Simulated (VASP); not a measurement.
A run of VASP 6.6.1 is set up as follows.

The input INCAR:

```
SYSTEM = FePt
ALGO     = Normal         ! electronic algorithm
EDIFF    = 1E-8           ! SCF threshold, eV
ENCUT    = 520            ! plane-wave cutoff, eV
GGA      = PE             ! functional
ISIF     = 2              ! what is computed and relaxed
ISMEAR   = -1             ! smearing method
ISPIN    = 2              ! spin polarisation
LASPH    = .True.         ! aspherical terms in the spheres
LCHARG   = .False.        ! write CHGCAR
LEFG     = .True.       
LMAXMIX  = 4              ! l up to which the mixer works
LORBIT   = 11             ! projections on sites
LREAL    = .False.        ! projectors in reciprocal space
LWAVE    = .False.        ! write WAVECAR
MAGMOM   = 3 0            ! initial moments
NBANDS   = 20             ! bands
NELM     = 150            ! most SCF steps
PREC     = Accurate       ! precision mode
SIGMA    = 0.05           ! smearing width, eV
```

KPOINTS

```
k-points
0
Gamma
  12 12 9
  0 0 0
```

POSCAR

```
FePt
1.0
    2.6665670799      0.0000000000      0.0000000000
    0.0000000000      2.6665670799      0.0000000000
    0.0000000000      0.0000000000      3.6251111246
Fe Pt
1 1
Direct
    0.5000000000      0.5000000000      0.5000000000
    0.0000000000      0.0000000000      0.0000000000
```

Potentials or basis: VASP PAW PBE potentials, release 64 (Fe, Pt).

The run is started by

```console
$ cat potpaw_PBE.64/Fe/POTCAR potpaw_PBE.64/Pt/POTCAR > POTCAR
$ mpirun -np 1 vasp_std > vasp.out
```

Q: What does it give for the pressure?

A: 20.7 GPa.

Q: What does it give for the net moment?

A: 3.17 μB per cell.

Q: What does it give for the site moments?

A: Fe +2.81; Pt +0.33 μB.

Stress tensor (GPa, compression positive):
```
19.89  0.00  0.00
 0.00 19.89  0.00
 0.00  0.00 22.33
```

Caveat: the cell stands under pressure; without QUAD_EFG the Cq values of the log hold for a quadrupole moment of 1 mb, not for the nuclei.

Cost: the VASP run behind this (2 atoms in its input) took 2.1 min of wall time on one MPI rank of Intel Xeon 8481C. The host was shared with other jobs, which can slow a run.
